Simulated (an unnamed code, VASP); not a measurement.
# Mo in VASP and in the unnamed code

File INCAR:

```
SYSTEM = Mo
ALGO = Normal
EDIFF = 1E-6
ENCUT = 520
GGA = PS
ISIF = 2
ISMEAR = 0
LASPH = .TRUE.
LCHARG = .FALSE.
LREAL = .FALSE.
LWAVE = .FALSE.
NBANDS = 13
NELM = 100
PREC = Accurate
SIGMA = 0.15
```

The input KPOINTS:

```
k-points
0
G
  26 26 26
  0 0 0
```

Contents of POSCAR:

```
Mo
1.0
   -1.5255370914      1.5255370914      1.5255370914
    1.5255370914     -1.5255370914      1.5255370914
    1.5255370914      1.5255370914     -1.5255370914
Mo
1
Direct
    0.0000000000      0.0000000000      0.0000000000
```

Input for the unnamed code:

```yaml
crystal:
  lattice:
    - [-1.5255370914, 1.5255370914, 1.5255370914]
    - [1.5255370914, -1.5255370914, 1.5255370914]
    - [1.5255370914, 1.5255370914, -1.5255370914]
  atoms:
    - { symbol: Mo, position: [0.0, 0.0, 0.0] }
basis:
  ecutwfc: 420
kpoints:
  mp_grid: { grid: [26, 26, 26] }
hamiltonian:
  xc: pbesol
scf:
  occupations: { method: gaussian, width: 0.15 }
output:
  forces: true
  stress: true
  eigenvalues: true
```

Change from the starting cell: strain -0.025 along x and y, -0.025 along z, atoms carried along.

Alike in both runs: task single point; functional PBEsol; k mesh 26 × 26 × 26; occupations gaussian, width 0.15 eV; no spin polarisation.

|  | VASP | unnamed code |
| --- | --- | --- |
| version | VASP 6.6.1 | unnamed code |
| potentials or method | VASP PAW PBE potentials, release 64 (Mo_sv) | scalar-relativistic, plane waves, PAW |
| plane-wave cutoff (eV) | 520 | 420 |
| valence electrons in the cell | 14 | 14 |

The unnamed code gave:

```
gap on the k mesh at the Fermi level (eV) : none
pressure (GPa)                            : 24.9
```

Q: Estimate VASP's values.

A: gap on the k mesh at the Fermi level (eV): none; pressure (GPa): 25.7.

VASP's potentials were made for PBE, not for PBEsol. A gap of «none» marks a metal or a gap that the smearing closes.

Time and hardware:

|  | VASP | unnamed code |
| --- | --- | --- |
| wall time | not given | 2.4 s |
| run on | 1 core | 2 threads |
| processor | Intel Xeon 8259CL | Arm Neoverse V1 |
| launch command | `mpirun -np 1 vasp_std > vasp.out` | `dft run input.yaml --threads 2 --pin off --max-ram 5120MiB --backend cpu --events-out ev --progress --plain --runs-dir out` |

Each time is that of a single run on a host shared with other jobs, which can slow it. A run may also have computed things that aren't shown. The unnamed code was a development build. These times show the scale of the cost.
